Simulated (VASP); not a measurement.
# BN (P4_2/mnm) in VASP: a series of runs

BN is run at these levels: PBEsol; tasks: single point.

Everything below comes from runs of VASP 6.6.1. Logs are shortened: lines on timing, memory, paths and dates and some standing lists are left out, and cuts for length are marked.

### Step 1. The cell of the first run

The structure is tetragonal, space group P4_2/mnm (No. 136). The conventional cell has a = 4.299 Å, b = 4.299 Å, c = 2.462 Å, α = 90.00°, β = 90.00°, γ = 90.00°. B (site symmetry m2m) has 4 N at 1.49 to 1.56 Å within 2.0 Å. N (site symmetry m2m) has 4 B at 1.49 to 1.56 Å within 2.0 Å.

### Step 2. Single point, PBEsol

File INCAR:

```
PREC = Accurate ; ENCUT = 520
EDIFF = 1E-6 ; ISMEAR = 0
SIGMA = 0.05 ; LREAL = F
LASPH = T ; NELM = 60
ALGO = Normal ; ISIF = 2
LWAVE = F ; LCHARG = T
GGA = PS ; LELF = T
LVHAR = T ; NBANDS = 26
```

File KPOINTS:

```
Automatic mesh
0
Gamma
  6 6 10
```

File POSCAR:

```
BN
1.0
    4.2993000000      0.0000000000      0.0000000000
    0.0000000000      4.2993000000      0.0000000000
    0.0000000000      0.0000000000      2.4619000000
B N
4 4
Direct
    0.1741337327      0.8258662673      0.5000000000
    0.3258662673      0.3258662673      0.0000000000
    0.6741337327      0.6741337327      0.0000000000
    0.8258662673      0.1741337327      0.5000000000
    0.8123909516      0.8123909516      0.5000000000
    0.3123909516      0.6876090484      0.0000000000
    0.6876090484      0.3123909516      0.0000000000
    0.1876090484      0.1876090484      0.5000000000
```

Potentials or basis: VASP PAW PBE potentials, release 64 (B, N).

Started as:

```console
cat potpaw_PBE.64/B/POTCAR potpaw_PBE.64/N/POTCAR > POTCAR
mpirun -np 1 vasp_std > vasp.out
```

OUTCAR:

```text
PREC = Accurate
   ENCUT = 520
   EDIFF = 1E-6
   ISMEAR = 0
   LREAL = F
   LASPH = T
   NELM = 60
   ISIF = 2
   GGA = PS

 ion  position               nearest neighbor table
   1  0.174  0.826  0.500-   6 1.49   6 1.49   8 1.56   5 1.56   4 2.12
   2  0.326  0.326  0.000-   8 1.49   8 1.49   6 1.56   7 1.56   3 2.12
   3  0.674  0.674  0.000-   5 1.49   5 1.49   7 1.56   6 1.56   2 2.12
   4  0.826  0.174  0.500-   7 1.49   7 1.49   8 1.56   5 1.56   1 2.12
   5  0.812  0.812  0.500-   3 1.49   3 1.49   4 1.56   1 1.56
   6  0.312  0.688  0.000-   1 1.49   1 1.49   3 1.56   2 1.56
   7  0.688  0.312  0.000-   4 1.49   4 1.49   2 1.56   3 1.56
   8  0.188  0.188  0.500-   2 1.49   2 1.49   4 1.56   1 1.56

  LATTYP: Found a simple tetragonal cell.
 ALAT       =     4.2993000000
 C/A-ratio  =     0.5726281022

  Lattice vectors:

 A1 = (   4.2993000000,   0.0000000000,   0.0000000000)
 A2 = (   0.0000000000,   4.2993000000,   0.0000000000)
 A3 = (   0.0000000000,   0.0000000000,   2.4619000000)

Analysis of symmetry for initial positions (statically):
=====================================================================
 Subroutine PRICEL returns:
 Original cell was already a primitive cell.

 Routine SETGRP: Setting up the symmetry group for a
 simple tetragonal supercell.

 Subroutine GETGRP returns: Found 16 space group operations
 (whereof  8 operations were pure point group operations)
 out of a pool of 16 trial point group operations.

The static configuration has the point symmetry D_2h.
 The point group associated with its full space group is D_4h.

Analysis of symmetry for dynamics (positions and initial velocities):
=====================================================================
 Subroutine PRICEL returns:
 Original cell was already a primitive cell.

 Routine SETGRP: Setting up the symmetry group for a
 simple tetragonal supercell.

 Subroutine GETGRP returns: Found 16 space group operations
 (whereof  8 operations were pure point group operations)
 out of a pool of 16 trial point group operations.

The dynamic configuration has the point symmetry D_2h.
 The point group associated with its full space group is D_4h.

 Subroutine INISYM returns: Found 16 space group operations
 (whereof  8 operations are pure point group operations),
 and found     1 'primitive' translations

----------------------------------------------------------------------------------------

                                     Primitive cell

  volume of cell :      45.5057

  direct lattice vectors                    reciprocal lattice vectors
     4.299300000  0.000000000  0.000000000     0.232596004  0.000000000  0.000000000
     0.000000000  4.299300000  0.000000000     0.000000000  0.232596004  0.000000000
     0.000000000  0.000000000  2.461900000     0.000000000  0.000000000  0.406190341

  length of vectors
     4.299300000  4.299300000  2.461900000     0.232596004  0.232596004  0.406190341

  position of ions in fractional coordinates (direct lattice)
     0.174133733  0.825866267  0.500000000
     0.325866267  0.325866267  0.000000000
     0.674133733  0.674133733  0.000000000
     0.825866267  0.174133733  0.500000000
     0.812390952  0.812390952  0.500000000
     0.312390952  0.687609048  0.000000000
     0.687609048  0.312390952  0.000000000
     0.187609048  0.187609048  0.500000000

  ion indices of the primitive-cell ions
   primitive index   ion index
                 1           1
                 2           2
                 3           3
                 4           4
                 5           5
                 6           6
                 7           7
                 8           8

----------------------------------------------------------------------------------------

 KPOINTS: Automatic mesh

Automatic generation of k-mesh.
 Grid dimensions read from file:
 generate k-points for:    6    6   10

 Generating k-lattice:

  Cartesian coordinates                     Fractional coordinates (reciprocal lattice)
     0.038766001  0.000000000  0.000000000     0.166666667  0.000000000  0.000000000
     0.000000000  0.038766001  0.000000000     0.000000000  0.166666667  0.000000000
     0.000000000  0.000000000  0.040619034     0.000000000  0.000000000  0.100000000

  Length of vectors
     0.038766001  0.038766001  0.040619034

  Shift w.r.t. Gamma in fractional coordinates (k-lattice)
     0.000000000  0.000000000  0.000000000

 Subroutine IBZKPT returns following result:
 ===========================================

 Found     60 irreducible k-points:

 Following reciprocal coordinates:
            Coordinates               Weight
  0.000000  0.000000  0.000000      1.000000
  0.166667  0.000000  0.000000      4.000000
  0.333333  0.000000  0.000000      4.000000
  0.500000  0.000000  0.000000      2.000000
  0.166667  0.166667  0.000000      4.000000
  0.333333  0.166667  0.000000      8.000000
[... 16 lines left out ...]
  0.333333  0.000000  0.200000      8.000000
  0.500000  0.000000  0.200000      4.000000
 [... further k-points ...]
   k-points           NKPTS =     60   k-points in BZ     NKDIM =     60   number of bands    NBANDS=     26
   number of dos      NEDOS =    301   number of ions     NIONS =      8
   total plane-waves  NPLWV =  18432
   dimension x,y,z NGX =    32 NGY =   32 NGZ =   18
   dimension x,y,z NGXF=    64 NGYF=   64 NGZF=   36
   ions per type =               4   4
   NGX,Y,Z   is equivalent  to a cutoff of  12.37, 12.37, 12.15 a.u.
   NGXF,Y,Z  is equivalent  to a cutoff of  24.75, 24.75, 24.31 a.u.
 SYSTEM =  unknown system
   PREC   = accura    normal or accurate (medium, high low for compatibility)
   ISTART =      0    job   : 0-new  1-cont  2-samecut
   ICHARG =      2    charge: 1-file 2-atom 10-const
   ISPIN  =      1    spin polarized calculation?
   LNONCOLLINEAR =      F non collinear calculations
   LSORBIT =      F    spin-orbit coupling
   LASPH  =      T    aspherical Exc in radial PAW
   ENCUT  =  520.0 eV  38.22 Ry    6.18 a.u.   7.99  7.99  4.58*2*pi/ulx,y,z
   NELM   =     60;   NELMIN=  2; NELMDL= -5     # of ELM steps
   EDIFF  = 0.1E-05   stopping-criterion for ELM
   LREAL  =      F    real-space projection
[... 7 lines left out ...]
   TEBEG  =    0.0;   TEEND  =   0.0 temperature during run
   PSTRESS=    0.0 pullay stress
   NELECT =      32.0000    total number of electrons
   NUPDOWN=      -1.0000    fix difference up-down
   EMIN   =  10.00;   EMAX   =-10.00  energy-range for DOS
   EFERMI =   0.00;   METHOD = LEGACY
   ISMEAR =     0;   SIGMA  =   0.05  broadening in eV -4-tet -1-fermi 0-gaus
   EFERMI_NEDOS =   21; number of points for ismear=-14 and -15
   IALGO  =     38    algorithm
   IMIX   =      4    mixing-type and parameters
     AMIX     =   0.40;   BMIX     =  1.00
     AMIX_MAG =   1.60;   BMIX_MAG =  1.00
  volume/ion in A,a.u.               =       5.69        38.39
  Fermi-wavevector in a.u.,A,eV,Ry     =   1.455804  2.751070 28.835708  2.119365
  Thomas-Fermi vector in A             =   2.572796
   LORBIT       =      0    0 simple, 1 ext, 2 COOP (PROOUT), +10 PAW based schemes
   GGA     = PS    functional components
   LHFCALC =     F    Hartree Fock is set to
   AEXX    =    0.0000 exact exchange contribution
   IVDW    =     0    specifies the selected vdW correction
   LEPSILON=     F    determine dielectric tensor
   LRPA    =     F    only Hartree local field effects (RPA)
 non-spin polarized calculation
 Gauss-broadening in eV      SIGMA  =   0.05
  energy-cutoff  :      520.00
  volume of cell :       45.51
 maximum number of plane-waves:      1256
 NGX is ok and might be reduce to    32

 number of electron      31.9999997 magnetization

 Free energy of the ion-electron system (eV)
  ---------------------------------------------------
  ext. energy  EPLUGINS =         0.00000000
  ---------------------------------------------------
  free energy    TOTEN  =       -72.10923320 eV

  energy without entropy =      -72.10923320  energy(sigma->0) =      -72.10923320

 E-fermi :   8.0788     XC(G=0): -13.0985

 val. band max:        7.8740175871   @ k =   0.0000   0.0000   0.0000
 cond. band min:      12.3938103445   @ k =   0.0000   0.0000   0.3000
 fundamental gap:      4.5197927574
 Fermi energy:         8.0787807634

 k-point     1 :       0.0000    0.0000    0.0000
  band No.  band energies     occupation
      1     -13.1722      2.00000
      2      -8.7431      2.00000
      3      -8.7431      2.00000
      4      -8.5940      2.00000
      5      -2.4412      2.00000
      6      -2.2657      2.00000
[... 18 lines left out ...]
     25      19.3067      0.00000
     26      21.5301      0.00000

 k-point     2 :       0.1667    0.0000    0.0000
  band No.  band energies     occupation
      1     -13.0180      2.00000
      2      -9.7273      2.00000
      3      -8.6445      2.00000
      4      -7.9664      2.00000
      5      -2.7495      2.00000
      6      -1.7286      2.00000
[... 18 lines left out ...]
     25      19.8080      0.00000
     26      21.0627      0.00000

 k-point     3 :       0.3333    0.0000    0.0000
  band No.  band energies     occupation
      1     -12.5608      2.00000
      2     -10.8429      2.00000
      3      -8.3734      2.00000
      4      -7.7952      2.00000
      5      -2.9763      2.00000
      6      -1.8100      2.00000
[... 572 lines left out ...]
 k-point    23 :       0.3333    0.0000    0.2000
  band No.  band energies     occupation
      1     -11.8943      2.00000
      2     -10.2360      2.00000
      3      -7.8940      2.00000
      4      -7.4264      2.00000
      5      -2.4342      2.00000
      6      -1.3326      2.00000
[... 18 lines left out ...]
     25      20.4512      0.00000
     26      21.7751      0.00000

 k-point    24 :       0.5000    0.0000    0.2000
  band No.  band energies     occupation
      1     -11.1762      2.00000
      2     -11.1762      2.00000
      3      -7.6016      2.00000
      4      -7.6016      2.00000
      5      -2.0876      2.00000
      6      -2.0876      2.00000
[... 18 lines left out ...]
     25      20.8454      0.00000
     26      20.8454      0.00000

 [... further k-points ...]

------------------------ aborting loop because EDIFF is reached ----------------------------------------

  FORCE on cell =-STRESS in cart. coord.  units (eV):
  Direction    XX          YY          ZZ          XY          YZ          ZX
  --------------------------------------------------------------------------------------
  -------------------------------------------------------------------------------------
  Total        8.2734976      8.2734976     11.7248280      0.0000000      0.0000000      0.0000000
  in kB      291.2955288    291.2955288    412.8108975      0.0000000      0.0000000      0.0000000
  external PRESSURE =     331.8006517 kB  Pullay stress =       0.0000000 kB

 VOLUME and BASIS-vectors are now :
 -----------------------------------------------------------------------------
  energy-cutoff  :      520.00
  volume of cell :       45.51
      direct lattice vectors                 reciprocal lattice vectors
     4.299300000  0.000000000  0.000000000     0.232596004  0.000000000  0.000000000
     0.000000000  4.299300000  0.000000000     0.000000000  0.232596004  0.000000000
     0.000000000  0.000000000  2.461900000     0.000000000  0.000000000  0.406190341

 POSITION                                       TOTAL-FORCE (eV/Angst)
 -----------------------------------------------------------------------------------
      0.74865      3.55065      1.23095        -0.082520      0.082520     -0.000000
      1.40100      1.40100      0.00000         0.082520      0.082520     -0.000000
      2.89830      2.89830      0.00000        -0.082520     -0.082520      0.000000
      3.55065      0.74865      1.23095         0.082520     -0.082520      0.000000
      3.49271      3.49271      1.23095        -0.037434     -0.037434      0.000000
      1.34306      2.95624      0.00000        -0.037434      0.037434     -0.000000
      2.95624      1.34306      0.00000         0.037434     -0.037434      0.000000
      0.80659      0.80659      1.23095         0.037434      0.037434     -0.000000
 -----------------------------------------------------------------------------------
    total drift:                                0.000000     -0.000000     -0.000000

  FREE ENERGIE OF THE ION-ELECTRON SYSTEM (eV)
  ---------------------------------------------------
  free  energy   TOTEN  =       -72.1092332015 eV

  energy  without entropy=      -72.1092332015  energy(sigma->0) =      -72.10923320
```

Wall time 55 s (1 thread of Intel Xeon Platinum 8375C at 2.90GHz (Ice Lake), shared host); peak memory 0.17 GiB.

Results:

```
Free energy            : -72.1092 eV
Pressure               : 33.2 GPa
Largest force          : 0.117 eV/Å
Band gap on the k mesh : 4.52 eV (least direct gap 5.75 eV)
```

Forces on the atoms (eV/Å):
```
B   -0.083  0.083  0.000
B    0.083  0.083  0.000
B   -0.083 -0.083  0.000
B    0.083 -0.083  0.000
N   -0.037 -0.037  0.000
N   -0.037  0.037  0.000
N    0.037 -0.037  0.000
N    0.037  0.037  0.000
```

Stress tensor (GPa, compression positive):
```
29.13  0.00  0.00
 0.00 29.13  0.00
 0.00  0.00 41.28
```

Levels at points of the mesh, in eV from the valence-band top:
| k point | band 12 | band 13 | band 14 | band 15 | band 16 | band 17 | band 18 | band 19 | band 20 | band 21 |
| --- | --- | --- | --- | --- | --- | --- | --- | --- | --- | --- |
| (0.00, 0.00, 0.00) | -2.40 | -0.38 | -0.23 | 0.00 | 0.00 | 7.64 | 7.89 | 8.73 | 8.79 | 8.79 |
| (0.50, 0.00, 0.00) | -3.61 | -1.46 | -1.46 | -1.36 | -1.36 | 8.31 | 8.31 | 8.89 | 8.89 | 9.47 |
| (0.50, 0.50, 0.00) | -3.26 | -2.94 | -2.94 | -2.59 | -2.59 | 7.77 | 7.77 | 8.88 | 8.88 | 9.49 |
| (0.00, 0.00, 0.50) | -5.48 | -4.60 | -4.60 | -3.65 | -3.65 | 6.40 | 6.40 | 10.70 | 10.70 | 11.99 |
| (0.50, 0.00, 0.50) | -4.96 | -3.93 | -3.93 | -2.41 | -2.41 | 7.06 | 7.06 | 9.01 | 9.01 | 9.73 |
| (0.50, 0.50, 0.50) | -3.85 | -3.26 | -3.26 | -2.73 | -2.73 | 6.41 | 6.41 | 7.40 | 7.40 | 8.47 |

Caveat: the stress differs along the axes, from 29 to 41 GPa; the PAW data sets were made with another functional, which shifts forces and pressure a little. A k mesh can miss the band edges.

[end of part 1 of 3]
